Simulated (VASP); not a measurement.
# Pd in VASP: a series of runs

Runs on Pd. Level: LDA. Tasks: single point.

Everything below comes from runs of VASP 6.6.1. Logs are shortened: lines on timing, memory, paths and dates and some standing lists are left out, and cuts for length are marked.

### 1 The cell of the first run

The cell holds a slab with vacuum, 12 atoms: a = 5.501 Å, b = 5.501 Å, c = 16.492 Å, α = 90.00°, β = 90.00°, γ = 60.00°.

### 2 Single point, LDA

File INCAR:

```
SYSTEM = Pd
PREC = Accurate
ENCUT = 520
EDIFF = 1E-6
ISMEAR = -1
SIGMA = 0.1
LREAL = .FALSE.
LASPH = .TRUE.
NELM = 60
ALGO = Normal
ISIF = 2
LWAVE = .FALSE.
LCHARG = .FALSE.
GGA = CA
NBANDS = 72
```

File KPOINTS:

```
Automatic mesh
0
G
  3 3 1
  0 0 0
```

File POSCAR:

```
Pd
1.0
    5.5012910000      0.0000000000      0.0000000000
    2.7506450000      4.7642580000      0.0000000000
    0.0000000000      0.0000000000     16.4917850000
Pd
12
Direct
    0.1666670592      0.1666576411      0.0606362501
    0.6666769660      0.1666576411      0.0606362501
    0.1666555179      0.6666725438      0.0606362501
    0.6666654247      0.6666725438      0.0606362501
   -0.2783614485      0.2898037848      0.1989960456
    0.2156638444      0.3635403456      0.2224804653
   -0.2841871179      0.9148748871      0.1815328056
    0.2331788938      0.8542778330      0.1869354955
   -0.0226898138      0.2307179838      0.3467969052
    0.5706961864      0.0791938640      0.3560560606
    0.0117272238      0.7053564270      0.3439470015
    0.4896703112      0.6353350301      0.3225666597
```

Potentials or basis: VASP PAW LDA potentials, release 64 (Pd).

Started as:

```
$ cat potpaw_LDA.64/Pd/POTCAR > POTCAR
$ mpirun -np 1 vasp_std > vasp.out
```

OUTCAR:

```text
SYSTEM = Pd
   PREC = Accurate
   ENCUT = 520
   EDIFF = 1E-6
   ISMEAR = -1
   LREAL = .FALSE.
   LASPH = .TRUE.
   NELM = 60
   ISIF = 2
   GGA = CA

 ion  position               nearest neighbor table
   1  0.167  0.167  0.061-   8 2.61   2 2.75   3 2.75   4 2.75   4 2.75   3 2.75   2 2.75   6 2.94
                             5 3.16   7 3.29
   2  0.667  0.167  0.061-   7 2.36   5 2.44   3 2.75   1 2.75   4 2.75   4 2.75   1 2.75   3 2.75
                             8 3.41   6 3.43
   3  0.167  0.667  0.061-   8 2.43   2 2.75   4 2.75   1 2.75   1 2.75   4 2.75   2 2.75   7 2.93
                             6 3.09
   4  0.667  0.667  0.061-   7 2.51   3 2.75   2 2.75   1 2.75   1 2.75   2 2.75   3 2.75   8 2.94
                             5 2.99
   5  0.722  0.290  0.199-   7 2.10   2 2.44   6 2.63   8 2.64  12 2.64   9 2.75   8 2.93   6 2.97
                             4 2.99  10 3.11   1 3.16   7 3.43
   6  0.216  0.364  0.222-  11 2.59   5 2.63   7 2.71   9 2.72   8 2.81   8 2.82  10 2.84   1 2.94
                             5 2.97   7 2.98  12 3.08   3 3.09   2 3.43
   7  0.716  0.915  0.182-   5 2.10   2 2.36   4 2.51   8 2.70   6 2.71   8 2.84   3 2.93   6 2.98
                            10 3.00  11 3.05   1 3.29  12 3.35   5 3.43
   8  0.233  0.854  0.187-   3 2.43  12 2.60   1 2.61   5 2.64   7 2.70   6 2.81   6 2.82   7 2.84
                             5 2.93   4 2.94  11 3.14   9 3.21   2 3.41
   9  0.977  0.231  0.347-  12 2.52  11 2.71   6 2.72   5 2.75  10 2.75  11 2.80  10 2.94  12 3.10
                             8 3.21
  10  0.571  0.079  0.356-  11 2.27  12 2.75   9 2.75   6 2.84  12 2.92   9 2.94   7 3.00   5 3.11
                            11 3.28
  11  0.012  0.705  0.344-  10 2.27  12 2.48   6 2.59   9 2.71   9 2.80   7 3.05  12 3.10   8 3.14
                            10 3.28
  12  0.490  0.635  0.323-  11 2.48   9 2.52   8 2.60   5 2.64  10 2.75  10 2.92   6 3.08   9 3.10
                            11 3.10   7 3.35

  LATTYP: Found a hexagonal cell.
 ALAT       =     5.5012909582
 C/A-ratio  =     2.9978027204

  Lattice vectors:

 A1 = (  -2.7506450000,  -4.7642580000,   0.0000000000)
 A2 = (   5.5012910000,   0.0000000000,   0.0000000000)
 A3 = (   0.0000000000,   0.0000000000,  16.4917850000)

Analysis of symmetry for initial positions (statically):
=====================================================================
 Subroutine PRICEL returns:
 Original cell was already a primitive cell.

 Routine SETGRP: Setting up the symmetry group for a
 hexagonal supercell.

[... 129 lines left out ...]
   NELECT =     120.0000    total number of electrons
   NUPDOWN=      -1.0000    fix difference up-down
   EMIN   =  10.00;   EMAX   =-10.00  energy-range for DOS
   EFERMI =   0.00;   METHOD = LEGACY
   ISMEAR =    -1;   SIGMA  =   0.10  broadening in eV -4-tet -1-fermi 0-gaus
   EFERMI_NEDOS =   21; number of points for ismear=-14 and -15
   IALGO  =     38    algorithm
   IMIX   =      4    mixing-type and parameters
     AMIX     =   0.40;   BMIX     =  1.00
     AMIX_MAG =   1.60;   BMIX_MAG =  1.00
  volume/ion in A,a.u.               =      36.02       243.08
  Fermi-wavevector in a.u.,A,eV,Ry     =   1.067971  2.018172 15.518284  1.140562
  Thomas-Fermi vector in A             =   2.203604
   LORBIT       =      0    0 simple, 1 ext, 2 COOP (PROOUT), +10 PAW based schemes
   GGA     = CA    functional components
   LHFCALC =     F    Hartree Fock is set to
   AEXX    =    0.0000 exact exchange contribution
   IVDW    =     0    specifies the selected vdW correction
   LEPSILON=     F    determine dielectric tensor
   LRPA    =     F    only Hartree local field effects (RPA)
 non-spin polarized calculation
  energy-cutoff  :      520.00
  volume of cell :      432.24
 maximum number of plane-waves:     11682
 NGX is ok and might be reduce to    42

 number of electron     119.9999990 magnetization

 Free energy of the ion-electron system (eV)
  ---------------------------------------------------
  ext. energy  EPLUGINS =         0.00000000
  ---------------------------------------------------
  free energy    TOTEN  =       -67.47017357 eV

  energy without entropy =      -66.70501551  energy(sigma->0) =      -67.08759454

 E-fermi :   0.6804     XC(G=0):  -6.6634

 val. band max:        0.6745840182   @ k =   0.0000   0.0000   0.0000
 cond. band min:       0.7002823700   @ k =   0.0000   0.3333   0.0000
 fundamental gap:      0.0256983518
 Fermi energy:         0.6803704956

 k-point     1 :       0.0000    0.0000    0.0000
  band No.  band energies     occupation
      1      -5.7135      2.00000
      2      -5.2091      2.00000
      3      -5.0255      2.00000
      4      -4.9431      2.00000
      5      -4.4937      2.00000
      6      -4.2985      2.00000
[... 364 lines left out ...]
     71       5.9587      0.00000
     72       6.1294      0.00000

------------------------ aborting loop because EDIFF is reached ----------------------------------------

  FORCE on cell =-STRESS in cart. coord.  units (eV):
  Direction    XX          YY          ZZ          XY          YZ          ZX
  --------------------------------------------------------------------------------------
  -------------------------------------------------------------------------------------
  Total       -7.9865087      0.3360286      0.6655365      2.8844970      3.5350354      2.3598132
  in kB      -29.6032910      1.2455446      2.4669192     10.6918565     13.1031827      8.7470308
  external PRESSURE =      -8.6302757 kB  Pullay stress =       0.0000000 kB

 VOLUME and BASIS-vectors are now :
 -----------------------------------------------------------------------------
  energy-cutoff  :      520.00
  volume of cell :      432.24
      direct lattice vectors                 reciprocal lattice vectors
     5.501291000  0.000000000  0.000000000     0.181775514 -0.104948118  0.000000000
     2.750645000  4.764258000  0.000000000     0.000000000  0.209896273  0.000000000
     0.000000000  0.000000000 16.491785000     0.000000000  0.000000000  0.060636250

 POSITION                                       TOTAL-FORCE (eV/Angst)
 -----------------------------------------------------------------------------------
      1.37530      0.79400      1.00000         0.153231      0.411554      0.417186
      4.12600      0.79400      1.00000        -0.075500      0.943682     -2.723757
      2.75060      3.17620      1.00000        -0.546571     -0.772374     -0.667457
      5.50130      3.17620      1.00000        -0.402403     -0.659471      0.033255
      4.76709      1.38070      3.28180         4.594998      7.072120      2.020690
      2.18640      1.73200      3.66910        -0.564998     -0.001150     -0.379845
      6.45439      4.35870      2.99380        -4.076544     -7.428640      1.852590
      3.63260      4.07000      3.08290         0.850575      0.037525      1.440786
      6.01109      1.09920      5.71930         0.646375     -0.978898     -0.621228
      3.35740      0.37730      5.87200        -2.106898      2.701893     -0.795782
      2.00470      3.36050      5.67230         1.008397     -1.930489     -0.667029
      4.44140      3.02690      5.31970         0.519338      0.604246      0.090591
 -----------------------------------------------------------------------------------
    total drift:                                0.000242      0.000007     -0.000991

  FREE ENERGIE OF THE ION-ELECTRON SYSTEM (eV)
  ---------------------------------------------------
  free  energy   TOTEN  =       -67.4701735688 eV

  energy  without entropy=      -66.7050155135  energy(sigma->0) =      -67.08759454
```

Wall time 17 min (1 thread of AMD EPYC, shared host); peak memory 0.4 GiB.

Results:

- Free energy: -67.4702 eV
- Largest force: 8.674 eV/Å
- Band gap on the k mesh: zero (bands 60 and 61 overlap by 0.33 eV)

Forces on the atoms (eV/Å):
```
Pd   0.153  0.412  0.417
Pd  -0.075  0.944 -2.724
Pd  -0.547 -0.772 -0.667
Pd  -0.402 -0.659  0.033
Pd   4.595  7.072  2.021
Pd  -0.565 -0.001 -0.380
Pd  -4.077 -7.429  1.853
Pd   0.851  0.038  1.441
Pd   0.646 -0.979 -0.621
Pd  -2.107  2.702 -0.796
Pd   1.008 -1.930 -0.667
Pd   0.519  0.604  0.091
```

Caveat: the k points lie up to 0.44 Å⁻¹ apart; the atoms stand as in a frame of molecular dynamics; there is no dipole correction, which matters where the two faces differ.

### 3 Single point, LDA

File INCAR:

```
SYSTEM = Pd
  ALGO = Normal
  EDIFF = 1E-7
  ENCUT = 520
  GGA = CA
  ISIF = 2
  ISMEAR = -1
  LASPH = .True.
  LCHARG = .False.
  LREAL = .False.
  LWAVE = .False.
  NBANDS = 72
  NELM = 100
  PREC = Accurate
  SIGMA = 0.1
```

File KPOINTS:

```
k-points
0
Gamma
  3 3 1
  0 0 0
```

File POSCAR:

```
Pd
1.0
    5.5012910000      0.0000000000      0.0000000000
    2.7506450000      4.7642580000      0.0000000000
    0.0000000000      0.0000000000     16.4917850000
Pd
12
Direct
    0.1666670592      0.1666576411      0.0606362501
    0.6666769660      0.1666576411      0.0606362501
    0.1666555179      0.6666725438      0.0606362501
    0.6666654247      0.6666725438      0.0606362501
   -0.3634400464      0.3596572646      0.2064361135
    0.1150090760      0.4431330125      0.1931143293
   -0.2944053232      0.8930666643      0.1977105571
    0.1832377727      0.8855943570      0.1914286416
   -0.0712576742      0.2049007422      0.3324079231
    0.4546887325      0.2069787153      0.3413517700
   -0.0229407446      0.7409548349      0.3294185560
    0.3843492119      0.7837736747      0.3285939030
```

Potentials or basis: VASP PAW LDA potentials, release 64 (Pd).

Started as:

```
$ cat potpaw_LDA.64/Pd/POTCAR > POTCAR
$ mpirun -np 1 vasp_std > vasp.out
```

Wall time 17 min (1 thread of AMD EPYC, shared host); peak memory 0.4 GiB.

It converged, with:

```yaml
Free_energy: -69.2993 eV
Largest_force: 4.054 eV/Å
Band_gap_on_the_k_mesh: zero (bands 60 and 61 overlap by 0.38 eV)
```

Forces on the atoms (eV/Å):
```
Pd   0.003 -0.093 -0.078
Pd   0.022  0.099  0.080
Pd  -0.031 -0.210 -0.797
Pd  -0.229 -0.215  0.498
Pd   0.899  2.219 -0.634
Pd   0.134 -2.853  0.835
Pd  -2.890  0.594 -0.197
Pd   0.932  1.050 -0.387
Pd   1.032  2.678  0.248
Pd  -0.453  0.787 -0.595
Pd  -2.776 -1.849  0.484
Pd   3.357 -2.208  0.544
```

Levels at points of the mesh, in eV from the Fermi level:
```tsv
k point	band 57	band 58	band 59	band 60	band 61	band 62	band 63	band 64	band 65	band 66
(0.00, 0.00, 0.00)	0.05	0.11	0.16	0.27	0.33	0.37	0.39	1.42	2.19	2.39
```

Caveat: the k points lie up to 0.44 Å⁻¹ apart; the atoms stand as in a frame of molecular dynamics; there is no dipole correction, which matters where the two faces differ.

The gap in the log of VASP goes by the Fermi energy; the results here count the filled bands.